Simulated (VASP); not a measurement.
Input of a VASP 6.6.1 run:

Contents of INCAR:

```
SYSTEM = SbPd3
PREC = Accurate ; ENCUT = 500
EDIFF = 1E-7 ; ISMEAR = -1
SIGMA = 0.1 ; LREAL = .False.
LASPH = .True. ; NELM = 120
ALGO = Normal ; ISIF = 8
LWAVE = .False. ; LCHARG = .False.
GGA = PS ; IBRION = 2
NSW = 80 ; EDIFFG = -0.03
GGA_COMPAT = .False. ; NELMIN = 4
```

KPOINTS

```
regular mesh
0
Gamma
  6 6 6
  0 0 0
```

Contents of POSCAR:

```
SbPd3
1.0
    4.0265120000      0.0000000000      0.0000000000
    0.0000000000      4.0265120000      0.0000000000
    0.0000000000      0.0000000000      4.0265120000
Sb Pd
1 3
Direct
    0.0000000000      0.0000000000      0.0000000000
    0.0000000000      0.5000000000      0.5000000000
    0.5000000000      0.0000000000      0.5000000000
    0.5000000000      0.5000000000      0.0000000000
```

Potentials or basis: VASP PAW PBE potentials, release 64 (Sb, Pd).

The run is started by

```bash
$ cat potpaw_PBE.64/Sb/POTCAR potpaw_PBE.64/Pd/POTCAR > POTCAR
$ mpirun -np 1 vasp_std > vasp.out
```

Task: Estimate the space group after relaxing (to 0.1 Å).

Result: Pm-3m (No. 221).

Task: Estimate the relaxed cell.

Result: a = 3.991 Å, b = 3.991 Å, c = 3.991 Å, α = 90.00°, β = 90.00°, γ = 90.00°.

Task: Estimate the relaxed volume.

Result: 15.89 Å³/atom.

Final structure:
```
CELL_PARAMETERS angstrom
3.99107 0.00000 0.00000
0.00000 3.99107 0.00000
0.00000 0.00000 3.99107
ATOMIC_POSITIONS crystal
Sb 0.00000 0.00000 0.00000
Pd 0.00000 0.50000 0.50000
Pd 0.50000 0.00000 0.50000
Pd 0.50000 0.50000 0.00000
```

Caveat: the PAW data sets were made with another functional, which shifts forces and pressure a little.

The PBEsol cell relaxation behind this (4 atoms in its input) took 67 s on one MPI rank of Intel Xeon 8481C. The host was shared with other jobs.
